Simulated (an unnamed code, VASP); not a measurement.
**HC12 in VASP and in the unnamed code**

INCAR

```
SYSTEM = HC12
ALGO = Normal
DIPOL = 0.5 0.5 0.302
EDIFF = 1E-6
ENCUT = 520
GGA = PE
IDIPOL = 3
ISIF = 2
ISMEAR = 0
ISPIN = 2
IVDW = 12
KPAR = 4
LASPH = .TRUE.
LCHARG = .FALSE.
LDIPOL = .TRUE.
LORBIT = 11
LREAL = .FALSE.
LWAVE = .FALSE.
MAGMOM = 0 0 0 0 0 0 0 0 0 0 0 0 1
NBANDS = 40
NELM = 150
PREC = Accurate
SIGMA = 0.05
```

Contents of KPOINTS:

```
k-points
0
G
  6 7 1
  0 0 0
```

File POSCAR:

```
HC12
1.0
    4.9311586502      0.0000000000      0.0000000000
    0.0000000000      4.0098697767      0.0000000000
    0.0000000000      0.0000000000     21.6014232414
C H
12 1
Direct
    0.2500000000      0.3776970832      0.1851729840
    0.7500000000      0.3776970832      0.1851729840
    0.0000000000      0.4720802753      0.2130426460
    0.5000000000      0.4720802753      0.2130426460
    0.0000000000      0.6609562027      0.2688143161
    0.5000000000      0.6609562027      0.2688143161
    0.2500000000      0.7503681903      0.2962457608
    0.7500000000      0.7503681903      0.2962457608
    0.2500000000      0.9412921293      0.3552728042
    0.7500000000      0.9412921293      0.3552728042
    0.0000000000      0.0234303656      0.3796705036
    0.5000000000      0.0234303656      0.3796705036
    0.0833333333      0.1900970322      0.5231795662
```

Input for the unnamed code:

```yaml
crystal:
  lattice:
    - [4.9311586502, 0.0, 0.0]
    - [0.0, 4.0098697767, 0.0]
    - [0.0, 0.0, 21.6014232414]
  atoms:
    - { symbol: C, position: [0.25, 0.3776970832, 0.185172984] }
    - { symbol: C, position: [0.75, 0.3776970832, 0.185172984] }
    - { symbol: C, position: [0.0, 0.4720802753, 0.213042646] }
    - { symbol: C, position: [0.5, 0.4720802753, 0.213042646] }
    - { symbol: C, position: [0.0, 0.6609562027, 0.2688143161] }
    - { symbol: C, position: [0.5, 0.6609562027, 0.2688143161] }
    - { symbol: C, position: [0.25, 0.7503681903, 0.2962457608] }
    - { symbol: C, position: [0.75, 0.7503681903, 0.2962457608] }
    - { symbol: C, position: [0.25, 0.9412921293, 0.3552728042] }
    - { symbol: C, position: [0.75, 0.9412921293, 0.3552728042] }
    - { symbol: C, position: [0.0, 0.0234303656, 0.3796705036] }
    - { symbol: C, position: [0.5, 0.0234303656, 0.3796705036] }
    - { symbol: H, position: [0.0833333333, 0.1900970322, 0.5231795662], spin: 1.0 }
basis:
  ecutwfc: 420
kpoints:
  mp_grid: { grid: [6, 7, 1] }
hamiltonian:
  xc: pbe
  pseudopotentials: { kind: paw, paw: { folder: soft_1 } }
  dispersion: d3bj
scf:
  occupations: { method: gaussian, width: 0.05 }
output:
  forces: true
  eigenvalues: true
  populations: true
magnetization:
  spin_polarized: true
efield:
  axis: 3
  dipole_correction: true
  ramp_width: 0.04
```

Alike in both runs: task single point; functional PBE; dispersion D3(BJ); k mesh 6 × 7 × 1; occupations gaussian, width 0.05 eV; collinear spin.

|  | VASP | unnamed code |
| --- | --- | --- |
| version | VASP 6.6.1 | unnamed code |
| potentials or method | VASP PAW PBE potentials, release 64 (C, H) | scalar-relativistic, plane waves, PAW |
| plane-wave cutoff (eV) | 520 | 420 |
| valence electrons in the cell | 49 | 49 |

```tsv
	VASP	unnamed code	unnamed code less VASP
rms of the force components (eV/Å)	0.878	1.065	+0.1871
net moment per atom (μB)	0.08	0.08	-0.004
size of the moment on the site where the two differ most (μB)	0.37	0.87	+0.500
```

Site moments also hang on the region over which each program counts them. Atom by atom the forces differ by 0.383 eV/Å (rms over components).

Run times:

- unnamed code: 66 s of wall time on 2 threads of an Arm Neoverse V2, started by `dft run input.yaml --threads 2 --pin off --max-ram 6144MiB --backend cpu --events-out ev --progress --plain --runs-dir out`.

Each time is that of a single run on a shared host, so it is rough. A time includes anything else that the run computed. The unnamed code was a development build. These times show the scale of the cost.
